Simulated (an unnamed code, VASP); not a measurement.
**GaN in VASP and in the unnamed code**

```xyz
2
Lattice="3.2594 0.0000 0.0000 -1.6297 2.8227 0.0000 0.0000 0.0000 21.3200" Properties=species:S:1:pos:R:3 pbc="T T T"
Ga    0.0000    1.8818   13.6463
N     0.0000    0.0000   13.6938
```

Alike in both runs: task single point; functional PBE; dispersion D4; k mesh 12 × 12 × 1; occupations gaussian, width 0.04 eV; no spin polarisation.

|  | VASP | unnamed code |
| --- | --- | --- |
| version | VASP 6.6.1 | unnamed code |
| potentials or method | VASP PAW PBE potentials, release 64 (Ga_d, N), cutoff 520 eV | scalar-relativistic, plane waves, PAW |
| valence electrons in the cell | 18 | 18 |

|  | VASP | unnamed code | unnamed code less VASP |
| --- | --- | --- | --- |
| gap on the k mesh at the Fermi level (eV) | 1.88 | 1.88 | +0.001 |
| least direct gap on the mesh (eV) | 2.29 | 2.28 | -0.009 |
| rms of the force components (eV/Å) | 0.105 | 0.103 | -0.0014 |

Atom by atom the forces differ by 0.001 eV/Å (rms over components).

Time and hardware:

|  | VASP | unnamed code |
| --- | --- | --- |
| wall time | not given | 2.9 s |
| run on | 1 core | 2 threads |
| processor | Intel Xeon Platinum 8375C (Ice Lake) | AMD EPYC 7R43 (Zen 3) |
| launch command | `mpirun -np 1 vasp_std > vasp.out` | `dft run input.yaml --threads 2 --pin off --max-ram 5120MiB --backend cpu --events-out ev --progress --plain --runs-dir out` |

Each run was timed once on a host shared with other jobs, which can slow it. A run may also have computed things that aren't shown. The unnamed code was a development build. These times show the scale of the cost.
